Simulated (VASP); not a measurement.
# MgSe (Fm-3m) in VASP: G0W0 quasiparticle levels with PBE

Aim: the G0W0 quasiparticle levels of MgSe with PBE.

All numbers are computed with VASP 6.6.1; they aren't measurements. Logs are shortened: lines on timing, memory, paths and dates and some standing lists are left out, and cuts for length are marked.

**1. The cell of the first run**

The structure is cubic, space group Fm-3m (No. 225). The conventional cell has a = 5.451 Å, b = 5.451 Å, c = 5.451 Å, α = 90.00°, β = 90.00°, γ = 90.00°. Se (site symmetry m-3m) has 6 Mg at 2.73 Å within 3.6 Å. Within 3.6 Å of Mg (site symmetry m-3m) lie 6 Se at 2.73 Å.

**2. G0W0 quasiparticle levels, PBE**

The input, POSCAR:

```
MgSe
1.0
    0.0000000000      2.7255000000      2.7255000000
    2.7255000000      0.0000000000      2.7255000000
    2.7255000000      2.7255000000      0.0000000000
Se Mg
1 1
Direct
    0.5000000000      0.5000000000      0.5000000000
    0.0000000000      0.0000000000      0.0000000000
```

The input, INCAR.step1:

```
PREC     = Accurate       # precision mode
ENCUT    = 500            # plane-wave cutoff, eV
EDIFF    = 1E-8           # SCF threshold, eV
ISMEAR   = 0              # smearing method
SIGMA    = 0.01           # smearing width, eV
LREAL    = F              # projectors in reciprocal space
LASPH    = T              # aspherical terms in the spheres
NELM     = 100            # most SCF steps
ALGO     = Normal         # electronic algorithm
LWAVE    = T              # write WAVECAR
LCHARG   = F              # write CHGCAR
GGA      = PE             # functional
```

The input, INCAR.step2:

```
PREC     = Accurate       # precision mode
ENCUT    = 500            # plane-wave cutoff, eV
EDIFF    = 1E-8           # SCF threshold, eV
ISMEAR   = 0              # smearing method
SIGMA    = 0.01           # smearing width, eV
LREAL    = F              # projectors in reciprocal space
LASPH    = T              # aspherical terms in the spheres
NELM     = 1              # most SCF steps
ALGO     = Exact          # electronic algorithm
LWAVE    = T              # write WAVECAR
LCHARG   = F              # write CHGCAR
GGA      = PE             # functional
NBANDS   = 124            # bands
LOPTICS  = T              # frequency-dependent dielectric function
ISTART   = 1
```

The input, INCAR.step3:

```
PREC     = Accurate       # precision mode
ENCUT    = 500            # plane-wave cutoff, eV
EDIFF    = 1E-8           # SCF threshold, eV
ISMEAR   = 0              # smearing method
SIGMA    = 0.01           # smearing width, eV
LREAL    = F              # projectors in reciprocal space
LASPH    = T              # aspherical terms in the spheres
ALGO     = EVGW0          # electronic algorithm
LWAVE    = F              # write WAVECAR
LCHARG   = F              # write CHGCAR
GGA      = PE             # functional
NELMGW   = 1            
NBANDS   = 124            # bands
ENCUTGW  = 120.0          # cutoff of the response function
NOMEGA   = 96             # frequency points
PRECFOCK = Fast         
ISTART   = 1            
NBANDSGW = 12           
OMEGAMAX = 20
```

The input, KPOINTS:

```
regular mesh
0
Gamma
  6 6 6
```

Potentials or basis: VASP PAW PBE potentials, release 64 (Se_GW, Mg_GW).

Command:

```console
cat potpaw_PBE.64/Se_GW/POTCAR potpaw_PBE.64/Mg_GW/POTCAR > POTCAR
cp INCAR.step1 INCAR
mpirun -np 1 vasp_std > vasp.out
cp INCAR.step2 INCAR
mpirun -np 1 vasp_std > vasp.out
cp INCAR.step3 INCAR
mpirun -np 1 vasp_std > vasp.out
```

OUTCAR:

```text
PREC = Accurate
   ENCUT = 500
   EDIFF = 1E-8
   ISMEAR = 0
   LREAL = F
   LASPH = T
   GGA = PE
   NELMGW = 1
   ENCUTGW = 120.0
   PRECFOCK = Fast
   ISTART = 1

 ion  position               nearest neighbor table
   1  0.500  0.500  0.500-
   2  0.000  0.000  0.000-

  LATTYP: Found a face centered cubic cell.
 ALAT       =     5.4510000000

  Lattice vectors:

 A1 = (   0.0000000000,   2.7255000000,   2.7255000000)
 A2 = (   2.7255000000,   0.0000000000,   2.7255000000)
 A3 = (   2.7255000000,   2.7255000000,   0.0000000000)

Analysis of symmetry for initial positions (statically):
=====================================================================
 Subroutine PRICEL returns:
 Original cell was already a primitive cell.

 Routine SETGRP: Setting up the symmetry group for a
 face centered cubic supercell.

 Subroutine GETGRP returns: Found 48 space group operations
 (whereof 48 operations were pure point group operations)
 out of a pool of 48 trial point group operations.

The static configuration has the point symmetry O_h .

Analysis of symmetry for dynamics (positions and initial velocities):
=====================================================================
 Subroutine PRICEL returns:
 Original cell was already a primitive cell.

 Routine SETGRP: Setting up the symmetry group for a
 face centered cubic supercell.

 Subroutine GETGRP returns: Found 48 space group operations
 (whereof 48 operations were pure point group operations)
 out of a pool of 48 trial point group operations.

The dynamic configuration has the point symmetry O_h .

 Subroutine INISYM returns: Found 48 space group operations
 (whereof 48 operations are pure point group operations),
 and found     1 'primitive' translations

----------------------------------------------------------------------------------------

                                     Primitive cell

  volume of cell :      40.4919

  direct lattice vectors                    reciprocal lattice vectors
     0.000000000  2.725500000  2.725500000    -0.183452578  0.183452578  0.183452578
     2.725500000  0.000000000  2.725500000     0.183452578 -0.183452578  0.183452578
     2.725500000  2.725500000  0.000000000     0.183452578  0.183452578 -0.183452578

  length of vectors
     3.854439064  3.854439064  3.854439064     0.317749185  0.317749185  0.317749185

  position of ions in fractional coordinates (direct lattice)
     0.500000000  0.500000000  0.500000000
     0.000000000  0.000000000  0.000000000

  ion indices of the primitive-cell ions
   primitive index   ion index
                 1           1
                 2           2

----------------------------------------------------------------------------------------

 KPOINTS: regular mesh

Automatic generation of k-mesh.
 Grid dimensions read from file:
 generate k-points for:    6    6    6

 Generating k-lattice:

  Cartesian coordinates                     Fractional coordinates (reciprocal lattice)
    -0.030575430  0.030575430  0.030575430     0.166666667  0.000000000  0.000000000
     0.030575430 -0.030575430  0.030575430     0.000000000  0.166666667  0.000000000
     0.030575430  0.030575430 -0.030575430     0.000000000  0.000000000  0.166666667

  Length of vectors
     0.052958198  0.052958198  0.052958198

  Shift w.r.t. Gamma in fractional coordinates (k-lattice)
     0.000000000  0.000000000  0.000000000

 Subroutine IBZKPT returns following result:
 ===========================================

 Found     16 irreducible k-points:

 Following reciprocal coordinates:
            Coordinates               Weight
  0.000000  0.000000  0.000000      1.000000
  0.166667  0.000000  0.000000      8.000000
  0.333333  0.000000  0.000000      8.000000
  0.500000  0.000000  0.000000      4.000000
  0.166667  0.166667  0.000000      6.000000
  0.333333  0.166667  0.000000     24.000000
[... 8 lines left out ...]
 -0.333333  0.333333  0.166667     24.000000
 -0.333333  0.500000  0.166667     12.000000
   k-points           NKPTS =     16   k-points in BZ     NKDIM =    216   number of bands    NBANDS=    124
   number of dos      NEDOS =    301   number of ions     NIONS =      2
   total plane-waves  NPLWV =  21952
   dimension x,y,z NGX =    28 NGY =   28 NGZ =   28
   dimension x,y,z NGXF=    56 NGYF=   56 NGZF=   56
   ions per type =               1   1
   NGX,Y,Z   is equivalent  to a cutoff of  12.08, 12.08, 12.08 a.u.
   NGXF,Y,Z  is equivalent  to a cutoff of  24.15, 24.15, 24.15 a.u.
 SYSTEM =  unknown system
   PREC   = accura    normal or accurate (medium, high low for compatibility)
   ISTART =      1    job   : 0-new  1-cont  2-samecut
   ICHARG =      0    charge: 1-file 2-atom 10-const
   ISPIN  =      1    spin polarized calculation?
   LNONCOLLINEAR =      F non collinear calculations
   LSORBIT =      F    spin-orbit coupling
   LASPH  =      T    aspherical Exc in radial PAW
   ENCUT  =  500.0 eV  36.75 Ry    6.06 a.u.   7.03  7.03  7.03*2*pi/ulx,y,z
   NELM   =     60;   NELMIN=  2; NELMDL=  0     # of ELM steps
   EDIFF  = 0.1E-07   stopping-criterion for ELM
   LREAL  =      F    real-space projection
   EDIFFG = 0.1E-06   stopping-criterion for IOM
   NSW    =      0    number of steps for IOM
   IBRION =     -1    ionic relax: 0-MD 1-quasi-New 2-CG
   NFREE  =      0    steps in history (QN), initial steepest desc. (CG)
   ISIF   =      0    stress and relaxation
   ISYM   =      3    0-nonsym 1-usesym 2-fastsym
   POTIM  = 0.5000    time-step for ionic-motion
   TEBEG  =    0.0;   TEEND  =   0.0 temperature during run
   PSTRESS=    0.0 pullay stress
   NELECT =       8.0000    total number of electrons
   NUPDOWN=      -1.0000    fix difference up-down
   EMIN   =  10.00;   EMAX   =-10.00  energy-range for DOS
   EFERMI =   0.00;   METHOD = LEGACY
   ISMEAR =     0;   SIGMA  =   0.01  broadening in eV -4-tet -1-fermi 0-gaus
   EFERMI_NEDOS =   21; number of points for ismear=-14 and -15
   IALGO  =     38    algorithm
   IMIX   =      4    mixing-type and parameters
     AMIX     =   0.40;   BMIX     =  1.00
     AMIX_MAG =   1.60;   BMIX_MAG =  1.00
  volume/ion in A,a.u.               =      20.25       136.63
  Fermi-wavevector in a.u.,A,eV,Ry     =   0.953488  1.801831 12.369596  0.909140
  Thomas-Fermi vector in A             =   2.082148
   LORBIT       =      0    0 simple, 1 ext, 2 COOP (PROOUT), +10 PAW based schemes
   GGA     = PE    functional components
   LHFCALC =     T    Hartree Fock is set to
   PRECFOCK=fast      Normal, Fast or Accurate (Low or Medium for compatibility)
   ENCUT4O =  -1.0   cutoff for four orbital integrals eV
   NKREDX  =     1    reduce k-point grid by
   NKREDY  =     1    reduce k-point grid by
   NKREDZ  =     1    reduce k-point grid by
   AEXX    =    1.0000 exact exchange contribution
   HFSCREEN=    0.0000 screening length (either q_TF or 0.3 A-1)
   HFSCREENC=   0.0000 screening length for correlation (either q_TF or 0.3 A-1)
   ENCUTFOCK=  -1.0 apply spherical cutoff to Coloumb kernel
   IVDW    =     0    specifies the selected vdW correction
   LEPSILON=     F    determine dielectric tensor
   LRPA    =     F    only Hartree local field effects (RPA)
   LRPAFORCE           =     F    calculate RPA forces
   ENCUTGW             = 120.0    cutoff for response function in eV
   ENCUTGWSOFT         =  96.0    soft cutoff for Coulomb kernel in GW response function in eV
   ENCUTLF             =  -1.0    cutoff for local field effects
   NELMGW              =     1    number of iterations in solving QP/BSE equation
   NELMHF              =     1    number of iterations in the inner HF iteration
   NKREDLFX            =     1    NKREDLFY  =   1   NKREDLFZ  =   1
 non-spin polarized calculation
 Gauss-broadening in eV      SIGMA  =   0.01
  energy-cutoff  :      500.00
  volume of cell :       40.49
 maximum number of plane-waves:      1056
  NGX = 16; NGY = 16; NGZ = 16
   NGX = 13   NGY = 13   NGZ = 13
 maximum number of plane-waves:       129

 QP shifts <psi_nk| G(iteration)W_0 |psi_nk>: iteration 1
 for sc-GW calculations column KS-energies equals QP-energies in previous step
 and V_xc(KS)=  KS-energies - (<T + V_ion + V_H > + <T+V_H+V_ion>^1  + <V_x>^1)

 k-point   1 :       0.0000    0.0000    0.0000
  band No.  KS-energies  QP-energies   sigma(KS)   V_xc(KS)     V^pw_x(r,r')   Z            occupation Imag(sigma)

      1      -9.7150     -10.4350     -13.0785     -12.0348     -19.7096       0.6898       2.0000       1.2910
      2       3.2315       2.4335     -13.1846     -12.1531     -14.6465       0.7736       2.0000       0.0341
      3       3.2315       2.4335     -13.1846     -12.1531     -14.6465       0.7736       2.0000       0.0341
      4       3.2315       2.4335     -13.1846     -12.1531     -14.6465       0.7736       2.0000       0.0341
      5       5.8118       6.3730      -8.8205      -9.5229      -5.3013       0.7988       0.0000      -0.0519
      6      10.6411      10.9438      -8.1978      -8.5863      -3.8625       0.7791       0.0000      -0.0836
      7      10.6411      10.9438      -8.1978      -8.5863      -3.8625       0.7791       0.0000      -0.0836
      8      10.6411      10.9438      -8.1978      -8.5863      -3.8625       0.7791       0.0000      -0.0836
      9      13.1993      13.5956      -8.9045      -9.4256      -4.0570       0.7605       0.0000      -0.1746
     10      13.1993      13.5956      -8.9045      -9.4256      -4.0570       0.7605       0.0000      -0.1746
     11      14.2090      14.1854      -7.2209      -7.1892      -1.8785       0.7459       0.0000      -0.2252
     12      14.4423      14.8021      -7.8518      -8.3411      -2.1820       0.7353       0.0000      -0.3350

 k-point   2 :       0.1667    0.0000    0.0000
  band No.  KS-energies  QP-energies   sigma(KS)   V_xc(KS)     V^pw_x(r,r')   Z            occupation Imag(sigma)
[... 225 lines left out ...]
      1      -8.2428      -8.7798     -13.7680     -13.0010     -20.0001       0.7001       2.0000       1.0227
      2      -0.6029      -1.5725     -11.5917     -10.2535     -14.2575       0.7245       2.0000       0.1014
      3       0.5496      -0.3952     -11.9198     -10.6520     -14.1185       0.7452       2.0000       0.0667
      4       0.8321      -0.0259     -11.7285     -10.5851     -13.7167       0.7504       2.0000       0.0592
      5       6.8107       7.2400      -8.7809      -9.3267      -5.1686       0.7865       0.0000      -0.0580
      6       9.0325       9.2851      -8.3995      -8.7208      -4.3143       0.7859       0.0000      -0.0702
      7      11.4152      11.8661      -8.5920      -9.1897      -3.7399       0.7545       0.0000      -0.1449
      8      12.7175      13.0598      -9.2745      -9.7312      -4.2946       0.7496       0.0000      -0.1654
      9      15.8010      16.1931      -8.9522      -9.4867      -3.0272       0.7334       0.0000      -0.4690
     10      17.0898      17.4181      -8.7130      -9.1543      -2.7196       0.7438       0.0000      -0.5642
     11      17.8307      18.2816      -9.1638      -9.7596      -3.3230       0.7568       0.0000      -0.5836
     12      19.4290      19.7071      -9.7102     -10.0788      -3.7345       0.7545       0.0000      -0.6254
```

Wall time 3.5 min (1 thread of Intel Xeon 6975P-C (Granite Rapids), shared host); peak memory 0.74 GiB.

What came out:

* Quasiparticle gap: 3.01 eV
* Least direct quasiparticle gap: 3.94 eV
* Band gap of the starting levels on the mesh: 1.80 eV
* Least direct gap of the starting levels on the mesh: 2.58 eV

Caveat: bands, screening cutoff and mesh are small and nothing is extrapolated, so the quasiparticle values aren't converged.
